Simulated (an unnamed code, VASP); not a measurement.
## One calculation of Ag2O, two programs

Contents of INCAR:

```
ALGO     = Normal         # electronic algorithm
EDIFF    = 1E-6           # SCF threshold, eV
ENCUT    = 600            # plane-wave cutoff, eV
GGA      = PS             # functional
GGA_COMPAT= F            
ISIF     = 2              # what is computed and relaxed
ISMEAR   = -1             # smearing method
LASPH    = T              # aspherical terms in the spheres
LCHARG   = T              # write CHGCAR
LELF     = T              # ELF
LREAL    = F              # projectors in reciprocal space
LVHAR    = T            
LWAVE    = F              # write WAVECAR
NBANDS   = 37             # bands
NELM     = 120            # most SCF steps
PREC     = Accurate       # precision mode
SIGMA    = 0.05           # smearing width, eV
```

File KPOINTS:

```
k-points
0
Gamma
  6 6 6
```

The input POSCAR:

```
Ag2O
1.0
    4.6216872609      0.0000000000      0.0000000000
    0.0000000000      4.6216872609      0.0000000000
    0.0000000000      0.0000000000      4.6216872609
Ag O
4 2
Direct
    0.7500000000      0.2500000000      0.7500000000
    0.7500000000      0.7500000000      0.2500000000
    0.2500000000      0.7500000000      0.7500000000
    0.2500000000      0.2500000000      0.2500000000
    0.5000000000      0.5000000000      0.5000000000
    0.0000000000      0.0000000000      0.0000000000
```

Contents of input.yaml:

```yaml
crystal:
  lattice:
    - [4.6216872609, 0.0, 0.0]
    - [0.0, 4.6216872609, 0.0]
    - [0.0, 0.0, 4.6216872609]
  atoms:
    - { symbol: Ag, position: [0.75, 0.25, 0.75] }
    - { symbol: Ag, position: [0.75, 0.75, 0.25] }
    - { symbol: Ag, position: [0.25, 0.75, 0.75] }
    - { symbol: Ag, position: [0.25, 0.25, 0.25] }
    - { symbol: O, position: [0.5, 0.5, 0.5] }
    - { symbol: O, position: [0.0, 0.0, 0.0] }
kpoints:
  mp_grid: { grid: [6, 6, 6] }
scf:
  occupations: { method: fermi_dirac, width: 0.05 }
hamiltonian:
  xc: pbesol
  pseudopotentials: { kind: all_electron, lapw: { basis_error: 0.001 } }
output:
  forces: true
  stress: true
  eigenvalues: true
```

Change from the starting cell: volume scaled by 0.94.

Alike in both runs: task single point; functional PBEsol; k mesh 6 × 6 × 6; occupations fermi-dirac, width 0.05 eV; no spin polarisation.

|  | VASP | unnamed code |
| --- | --- | --- |
| version | VASP 6.6.1 | unnamed code |
| potentials or method | VASP PAW PBE potentials, release 64 (Ag, O), cutoff 600 eV | all-electron LAPW, scalar-relativistic |

|  | VASP | unnamed code | unnamed code less VASP |
| --- | --- | --- | --- |
| pressure (GPa) | 5.2 | 5.5 | +0.32 |

VASP's potentials were made for PBE, not for PBEsol. The unnamed code ran all-electron here, and VASP with PAW potentials.

Cost of the runs:

- unnamed code: 29 s of wall time on 4 threads of an Arm Neoverse V2, started by `dft run input.yaml --threads 4 --pin off --max-ram 12288MiB --backend cpu --events-out ev --progress --plain --runs-dir out`.

Each time is that of a single run on a host shared with other jobs, which can slow it. A run may also have computed things that aren't shown. The unnamed code was a development build.
